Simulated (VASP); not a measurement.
# V (P6_3/mmc) in VASP: further runs

V is run at these levels: PBEsol; tasks: single point.

All numbers are computed with VASP 6.6.1; they aren't measurements. Logs are shortened: lines on timing, memory, paths and dates and some standing lists are left out, and cuts for length are marked.

### Step 1. The cell of the first run

Symmetry: P6_3/mmc, No. 194, hexagonal system. The conventional cell has a = 2.812 Å, b = 2.812 Å, c = 4.451 Å, α = 90.00°, β = 90.00°, γ = 120.00°. Within 3.6 Å of V (site symmetry -6m2) lie 12 V at 2.76 to 2.81 Å.

### Step 2. Single point, PBEsol, collinear spin, ferromagnetic start

INCAR

```
PREC = Accurate
ENCUT = 520
EDIFF = 1E-6
ISMEAR = 0
SIGMA = 0.1
LREAL = False
LASPH = True
NELM = 150
ALGO = Normal
ISIF = 2
LWAVE = False
LCHARG = False
ISPIN = 2
MAGMOM = 2 2
LORBIT = 11
LMAXMIX = 4
GGA = PS
NBANDS = 24
```

KPOINTS

```
Automatic mesh
0
Gamma
  6 6 4
```

POSCAR

```
V
1.0
    2.8123009028      0.0000000000      0.0000000000
   -1.4061504514      2.4355240249      0.0000000000
    0.0000000000      0.0000000000      4.4514859628
V
2
Direct
    0.3333333333      0.6666666667      0.2500000000
    0.6666666667      0.3333333333      0.7500000000
```

Potentials or basis: VASP PAW PBE potentials, release 64 (V_sv).

On the command line:

```console
$ cat potpaw_PBE.64/V_sv/POTCAR > POTCAR
$ mpirun -np 1 vasp_std > vasp.out
```

OUTCAR:

```text
PREC = Accurate
   ENCUT = 520
   EDIFF = 1E-6
   ISMEAR = 0
   LREAL = False
   LASPH = True
   NELM = 150
   ISIF = 2
   ISPIN = 2
   LORBIT = 11
   GGA = PS

 ion  position               nearest neighbor table
   1  0.333  0.667  0.250-   2 2.76   2 2.76   2 2.76   2 2.76   2 2.76   2 2.76
   2  0.667  0.333  0.750-   1 2.76   1 2.76   1 2.76   1 2.76   1 2.76   1 2.76

  LATTYP: Found a hexagonal cell.
 ALAT       =     2.8123009028
 C/A-ratio  =     1.5828626156

  Lattice vectors:

 A1 = (   2.8123009028,   0.0000000000,   0.0000000000)
 A2 = (  -1.4061504514,   2.4355240249,   0.0000000000)
 A3 = (   0.0000000000,   0.0000000000,   4.4514859628)

Analysis of symmetry for initial positions (statically):
=====================================================================
 Subroutine PRICEL returns:
 Original cell was already a primitive cell.

 Routine SETGRP: Setting up the symmetry group for a
 hexagonal supercell.

 Subroutine GETGRP returns: Found 24 space group operations
 (whereof 12 operations were pure point group operations)
 out of a pool of 24 trial point group operations.

The static configuration has the point symmetry D_3d.
 The point group associated with its full space group is D_6h.

Analysis of symmetry for dynamics (positions and initial velocities):
=====================================================================
 Subroutine PRICEL returns:
 Original cell was already a primitive cell.

 Routine SETGRP: Setting up the symmetry group for a
 hexagonal supercell.

 Subroutine GETGRP returns: Found 24 space group operations
 (whereof 12 operations were pure point group operations)
 out of a pool of 24 trial point group operations.

The dynamic configuration has the point symmetry D_3d.
 The point group associated with its full space group is D_6h.

Analysis of structural, dynamic, and magnetic symmetry:
=====================================================================
 Subroutine PRICEL returns:
 Original cell was already a primitive cell.

 Routine SETGRP: Setting up the symmetry group for a
 hexagonal supercell.

 Subroutine GETGRP returns: Found 24 space group operations
 (whereof 12 operations were pure point group operations)
 out of a pool of 24 trial point group operations.

The overall configuration has the point symmetry D_3d.
 The point group associated with its full space group is D_6h.

 Subroutine INISYM returns: Found 24 space group operations
 (whereof 12 operations are pure point group operations),
 and found     1 'primitive' translations

----------------------------------------------------------------------------------------

                                     Primitive cell

  volume of cell :      30.4901

  direct lattice vectors                    reciprocal lattice vectors
     2.812300903  0.000000000  0.000000000     0.355580727  0.205294629  0.000000000
    -1.406150451  2.435524025  0.000000000     0.000000000  0.410589257  0.000000000
     0.000000000  0.000000000  4.451485963     0.000000000  0.000000000  0.224644087

  length of vectors
     2.812300903  2.812300903  4.451485963     0.410589257  0.410589257  0.224644087

  position of ions in fractional coordinates (direct lattice)
     0.333333333  0.666666667  0.250000000
     0.666666667  0.333333333  0.750000000

  ion indices of the primitive-cell ions
   primitive index   ion index
                 1           1
                 2           2

----------------------------------------------------------------------------------------

 KPOINTS: Automatic mesh

Automatic generation of k-mesh.
 Grid dimensions read from file:
 generate k-points for:    6    6    4

 Generating k-lattice:

  Cartesian coordinates                     Fractional coordinates (reciprocal lattice)
     0.059263455  0.034215771  0.000000000     0.166666667  0.000000000  0.000000000
     0.000000000  0.068431543  0.000000000     0.000000000  0.166666667  0.000000000
     0.000000000  0.000000000  0.056161022     0.000000000  0.000000000  0.250000000

  Length of vectors
     0.068431543  0.068431543  0.056161022

  Shift w.r.t. Gamma in fractional coordinates (k-lattice)
     0.000000000  0.000000000  0.000000000

 Subroutine IBZKPT returns following result:
 ===========================================

 Found     21 irreducible k-points:

 Following reciprocal coordinates:
            Coordinates               Weight
  0.000000  0.000000  0.000000      1.000000
  0.166667 -0.000000  0.000000      6.000000
  0.333333 -0.000000  0.000000      6.000000
  0.500000  0.000000  0.000000      3.000000
  0.166667  0.166667  0.000000      6.000000
  0.333333  0.166667  0.000000     12.000000
[... 13 lines left out ...]
  0.333333  0.166667  0.500000     12.000000
  0.333333  0.333333  0.500000      2.000000
   k-points           NKPTS =     21   k-points in BZ     NKDIM =     21   number of bands    NBANDS=     24
   number of dos      NEDOS =    301   number of ions     NIONS =      2
   total plane-waves  NPLWV =  20736
   dimension x,y,z NGX =    24 NGY =   24 NGZ =   36
   dimension x,y,z NGXF=    48 NGYF=   48 NGZF=   72
   ions per type =               2
   NGX,Y,Z   is equivalent  to a cutoff of  14.19, 14.19, 13.44 a.u.
   NGXF,Y,Z  is equivalent  to a cutoff of  28.37, 28.37, 26.89 a.u.
 SYSTEM =  unknown system
   PREC   = accura    normal or accurate (medium, high low for compatibility)
   ISTART =      0    job   : 0-new  1-cont  2-samecut
   ICHARG =      2    charge: 1-file 2-atom 10-const
   ISPIN  =      2    spin polarized calculation?
   LNONCOLLINEAR =      F non collinear calculations
   LSORBIT =      F    spin-orbit coupling
   LASPH  =      T    aspherical Exc in radial PAW
   ENCUT  =  520.0 eV  38.22 Ry    6.18 a.u.   5.23  5.23  8.28*2*pi/ulx,y,z
   NELM   =    150;   NELMIN=  2; NELMDL= -5     # of ELM steps
   EDIFF  = 0.1E-05   stopping-criterion for ELM
   LREAL  =      F    real-space projection
   EDIFFG = 0.1E-04   stopping-criterion for IOM
   NSW    =      0    number of steps for IOM
   IBRION =     -1    ionic relax: 0-MD 1-quasi-New 2-CG
   NFREE  =      0    steps in history (QN), initial steepest desc. (CG)
   ISIF   =      2    stress and relaxation
   ISYM   =      2    0-nonsym 1-usesym 2-fastsym
   POTIM  = 0.5000    time-step for ionic-motion
   TEBEG  =    0.0;   TEEND  =   0.0 temperature during run
   PSTRESS=    0.0 pullay stress
   NELECT =      26.0000    total number of electrons
   NUPDOWN=      -1.0000    fix difference up-down
   EMIN   =  10.00;   EMAX   =-10.00  energy-range for DOS
   EFERMI =   0.00;   METHOD = LEGACY
   ISMEAR =     0;   SIGMA  =   0.10  broadening in eV -4-tet -1-fermi 0-gaus
   EFERMI_NEDOS =   21; number of points for ismear=-14 and -15
   IALGO  =     38    algorithm
   IMIX   =      4    mixing-type and parameters
     AMIX     =   0.40;   BMIX     =  1.00
     AMIX_MAG =   1.60;   BMIX_MAG =  1.00
  volume/ion in A,a.u.               =      15.25       102.88
  Fermi-wavevector in a.u.,A,eV,Ry     =   1.552433  2.933673 32.790698  2.410048
  Thomas-Fermi vector in A             =   2.656809
   LORBIT       =     11    0 simple, 1 ext, 2 COOP (PROOUT), +10 PAW based schemes
   GGA     = PS    functional components
   LHFCALC =     F    Hartree Fock is set to
   AEXX    =    0.0000 exact exchange contribution
   IVDW    =     0    specifies the selected vdW correction
   LEPSILON=     F    determine dielectric tensor
   LRPA    =     F    only Hartree local field effects (RPA)
 spin polarized calculation
 Gauss-broadening in eV      SIGMA  =   0.10
  energy-cutoff  :      520.00
  volume of cell :       30.49
 maximum number of plane-waves:       840
 NGX is ok and might be reduce to    24
   NGX = 11   NGY = 11   NGZ = 17

 number of electron      26.0000002 magnetization       0.5094616

 Free energy of the ion-electron system (eV)
  ---------------------------------------------------
  ext. energy  EPLUGINS =         0.00000000
  ---------------------------------------------------
  free energy    TOTEN  =       -18.37067610 eV

  energy without entropy =      -18.34530852  energy(sigma->0) =      -18.35799231

 E-fermi :   8.5043     XC(G=0): -12.3845

 val. band max:        8.5019323420   @ k =   0.0000   0.0000   0.0000
 cond. band min:       8.5079446199   @ k =   0.3333  -0.0000   0.0000
 fundamental gap:      0.0060122779
 Fermi energy:         8.5042570901

 spin component 1

 k-point     1 :       0.0000    0.0000    0.0000
  band No.  band energies     occupation
      1     -55.5666      1.00000
      2     -55.4385      1.00000
      3     -29.7302      1.00000
      4     -29.2678      1.00000
      5     -29.2678      1.00000
      6     -29.1738      1.00000
[... 16 lines left out ...]
     23      27.4771      0.00000
     24      27.8279      0.00000
[... 516 lines left out ...]
      1     -55.4275      1.00000
      2     -55.4275      1.00000
      3     -29.6373      1.00000
      4     -29.6373      1.00000
      5     -29.5125      1.00000
      6     -29.5125      1.00000
[... 16 lines left out ...]
     23      18.2111      0.00000
     24      18.2111      0.00000
 Fermi energy:         8.5042570901

 spin component 2

 k-point     1 :       0.0000    0.0000    0.0000
  band No.  band energies     occupation
      1     -55.3608      1.00000
      2     -55.2326      1.00000
      3     -29.5046      1.00000
      4     -29.0743      1.00000
      5     -29.0743      1.00000
      6     -28.9802      1.00000
[... 16 lines left out ...]
     23      27.6014      0.00000
     24      27.9445      0.00000
[... 517 lines left out ...]
      2     -55.2214      1.00000
      3     -29.4356      1.00000
      4     -29.4356      1.00000
      5     -29.3195      1.00000
      6     -29.3195      1.00000
[... 16 lines left out ...]
     23      18.3801      0.00000
     24      18.3801      0.00000

------------------------ aborting loop because EDIFF is reached ----------------------------------------

  FORCE on cell =-STRESS in cart. coord.  units (eV):
  Direction    XX          YY          ZZ          XY          YZ          ZX
  --------------------------------------------------------------------------------------
  -------------------------------------------------------------------------------------
  Total       -3.8854322     -3.8854322     -2.8205501      0.0000000     -0.0000000      0.0000000
  in kB     -204.1694272   -204.1694272   -148.2126196      0.0000000     -0.0000000      0.0000000
  external PRESSURE =    -185.5171580 kB  Pullay stress =       0.0000000 kB

 VOLUME and BASIS-vectors are now :
 -----------------------------------------------------------------------------
  energy-cutoff  :      520.00
  volume of cell :       30.49
      direct lattice vectors                 reciprocal lattice vectors
     2.812300903  0.000000000  0.000000000     0.355580727  0.205294629  0.000000000
    -1.406150451  2.435524025  0.000000000     0.000000000  0.410589257  0.000000000
     0.000000000  0.000000000  4.451485963     0.000000000  0.000000000  0.224644087

 POSITION                                       TOTAL-FORCE (eV/Angst)
 -----------------------------------------------------------------------------------
     -0.00000      1.62368      1.11287        -0.000000      0.000000      0.000000
      1.40615      0.81184      3.33861         0.000000     -0.000000      0.000000
 -----------------------------------------------------------------------------------
    total drift:                               -0.000000      0.000000     -0.000000

  FREE ENERGIE OF THE ION-ELECTRON SYSTEM (eV)
  ---------------------------------------------------
  free  energy   TOTEN  =       -18.3706760994 eV

  energy  without entropy=      -18.3453085182  energy(sigma->0) =      -18.35799231

 total charge

# of ion       s       p       d       tot
------------------------------------------
    1        2.317   6.187   2.964  11.469
    2        2.317   6.187   2.964  11.469
--------------------------------------------------
tot          4.634  12.375   5.928  22.937

 magnetization (x)

# of ion       s       p       d       tot
------------------------------------------
    1        0.002   0.009   0.208   0.218
    2        0.002   0.009   0.208   0.218
--------------------------------------------------
tot          0.004   0.017   0.415   0.437
```

It took 33 s on 1 thread of Intel Xeon Platinum 8259CL at 2.50GHz (Skylake/Cascade Lake), shared host; peak memory 0.17 GiB.

Results:

| Item | Value |
| --- | --- |
| Free energy | -18.3707 eV |
| Pressure | -18.6 GPa |
| Net moment | 0.51 μB per cell |
| Site moments | V +0.22 μB |
| Valence electrons inside the program's atomic spheres | V 11.47 |

Stress tensor (GPa, compression positive):
```
-20.42   0.00   0.00
  0.00 -20.42   0.00
  0.00   0.00 -14.82
```

Caveat: the k points lie up to 0.43 Å⁻¹ apart; the PAW data sets were made with another functional, which shifts forces and pressure a little.

### Step 3. Single point, PBEsol, collinear spin, ferromagnetic start

This run uses another cell than the first one, of 13.31 Å³/atom, 0.873 times its volume.

INCAR

```
SYSTEM = V
  ALGO = Normal
  EDIFF = 1E-6
  ENCUT = 520
  GGA = PS
  ISIF = 2
  ISMEAR = 0
  ISPIN = 2
  LASPH = .True.
  LCHARG = .True.
  LELF = .True.
  LMAXMIX = 4
  LORBIT = 11
  LREAL = .False.
  LVHAR = .True.
  LWAVE = .False.
  MAGMOM = 0.24 0.24
  NBANDS = 24
  NELM = 150
  PREC = Accurate
  SIGMA = 0.1
```

KPOINTS

```
k-points
0
Gamma
  12 12 4
  0 0 0
```

POSCAR

```
V
1.0
    2.5675589512      0.0000000000      0.0000000000
   -1.2837794756      2.2235712775      0.0000000000
    0.0000000000      0.0000000000      4.6627352333
V
2
Direct
    0.3333333333      0.6666666667      0.2500000000
    0.6666666667      0.3333333333      0.7500000000
```

Potentials or basis: VASP PAW PBE potentials, release 64 (V_sv).

On the command line:

```console
$ cat potpaw_PBE.64/V_sv/POTCAR > POTCAR
$ mpirun -np 1 vasp_std > vasp.out
```

Wall time 57 s (1 thread of Intel Xeon Platinum 8259CL at 2.50GHz (Skylake/Cascade Lake), shared host); peak memory 0.18 GiB.

Results (log left out):

| Item | Value |
| --- | --- |
| Free energy | -18.7505 eV |
| Pressure | 0.2 GPa |
| Band gap on the k mesh | zero (filled and empty bands overlap) |
| Net moment | 0.00 μB per cell |
| Valence electrons inside the program's atomic spheres | V 11.70 |

Stress tensor (GPa, compression positive):
```
0.12 0.00 0.00
0.00 0.12 0.00
0.00 0.00 0.34
```

Levels at points of the mesh, in eV from the Fermi level:
Spin up:
```
           k point  band 9  band 10  band 11  band 12  band 13  band 14  band 15  band 16  band 17  band 18
(0.00, 0.00, 0.00)   -6.95    -3.54    -0.62    -0.16     0.34     0.34     0.67     0.67     1.93     1.93
(0.50, 0.00, 0.00)   -3.09    -2.95    -2.87    -0.40    -0.11     0.33     0.64     3.12     3.73     3.85
(0.00, 0.00, 0.50)   -5.13    -5.13    -1.07    -1.07     0.38     0.38     0.38     0.38     2.64     2.64
(0.50, 0.00, 0.50)   -3.41    -3.41    -1.91    -1.91     1.73     1.73     1.76     1.76     3.80     3.80
```
Spin down:
| k point | band 9 | band 10 | band 11 | band 12 | band 13 | band 14 | band 15 | band 16 | band 17 | band 18 |
| --- | --- | --- | --- | --- | --- | --- | --- | --- | --- | --- |
| (0.00, 0.00, 0.00) | -6.95 | -3.54 | -0.62 | -0.16 | 0.34 | 0.34 | 0.67 | 0.67 | 1.93 | 1.93 |
| (0.50, 0.00, 0.00) | -3.09 | -2.95 | -2.87 | -0.40 | -0.11 | 0.33 | 0.64 | 3.12 | 3.73 | 3.85 |
| (0.00, 0.00, 0.50) | -5.13 | -5.13 | -1.07 | -1.07 | 0.38 | 0.38 | 0.38 | 0.38 | 2.64 | 2.64 |
| (0.50, 0.00, 0.50) | -3.41 | -3.41 | -1.91 | -1.91 | 1.73 | 1.73 | 1.76 | 1.76 | 3.80 | 3.80 |

Caveat: the PAW data sets were made with another functional, which shifts forces and pressure a little.

### Step 4. Single point, PBEsol

This run uses another cell than the first one, of 13.31 Å³/atom, 0.873 times its volume.

INCAR

```
SYSTEM = V
ALGO     = Normal         ! electronic algorithm
EDIFF    = 1E-6           ! SCF threshold, eV
ENCUT    = 520            ! plane-wave cutoff, eV
GGA      = PS             ! functional
ISIF     = 2              ! what is computed and relaxed
ISMEAR   = 0              ! smearing method
LASPH    = .TRUE.         ! aspherical terms in the spheres
LCHARG   = .FALSE.        ! write CHGCAR
LREAL    = .FALSE.        ! projectors in reciprocal space
LWAVE    = .FALSE.        ! write WAVECAR
NBANDS   = 20             ! bands
NELM     = 80             ! most SCF steps
PREC     = Accurate       ! precision mode
SIGMA    = 0.1            ! smearing width, eV
```

KPOINTS

```
k-points
0
G
  18 18 10
  0 0 0
```

POSCAR

```
V
1.0
    2.5737097707      0.0000000000      0.0000000000
   -1.2868548854      2.2288980434      0.0000000000
    0.0000000000      0.0000000000      4.6419855833
V
2
Direct
    0.3333333333      0.6666666667      0.2500000000
    0.6666666667      0.3333333333      0.7500000000
```

On the command line:

```console
$ cat potpaw_PBE.64/V_sv/POTCAR > POTCAR
$ mpirun -np 1 vasp_std > vasp.out
```

It took 68 s on 1 thread of Intel Xeon Platinum 8259CL at 2.50GHz (Skylake/Cascade Lake), shared host; peak memory 0.21 GiB.

It converged, with:

* Free energy: -18.7416 eV
* Pressure: 0.1 GPa
* Band gap on the k mesh: zero (band 13 reaches 11.77 eV, above the bottom of band 14 at 9.45 eV)

Levels at points of the mesh, in eV from the Fermi level:
```tsv
k point	band 11	band 12	band 13	band 14	band 15	band 16
(0.00, 0.00, 0.00)	-0.59	-0.12	0.32	0.32	0.66	0.66
(0.50, 0.00, 0.00)	-2.88	-0.38	-0.16	0.34	0.59	3.12
(0.00, 0.00, 0.50)	-1.05	-1.05	0.36	0.36	0.36	0.36
(0.50, 0.00, 0.50)	-1.90	-1.90	1.70	1.70	1.73	1.73
```

Caveat: the PAW data sets were made with another functional, which shifts forces and pressure a little.

### Step 5. Summary

| spin | cell | k mesh | gap on the mesh (eV) | pressure (GPa) | moment (μB) |
| --- | --- | --- | --- | --- | --- |
| collinear, ferromagnetic start | a = 2.812, b = 2.812, c = 4.451 Å, angles 90.0, 90.0, 120.0°, 2 atoms | 6 × 6 × 4 | none | -18.6 | 0.51 |
| collinear, ferromagnetic start | a = 2.568, b = 2.568, c = 4.663 Å, angles 90.0, 90.0, 120.0°, 2 atoms | 12 × 12 × 4 | none | 0.2 | 0.00 |
| off | a = 2.574, b = 2.574, c = 4.642 Å, angles 90.0, 90.0, 120.0°, 2 atoms | 18 × 18 × 10 | none | 0.1 | - |

Alike in all rows: task single point; level PBEsol; potentials or basis VASP PAW PBE potentials, release 64 (V_sv); cutoff (eV) 520; smearing gaussian 0.1 eV.

Caveats: some runs use coarse meshes; the PAW data sets were made with another functional, which shifts forces and pressure a little.

Total energies depend on the potentials used, so only differences within one code and one set of settings carry meaning.
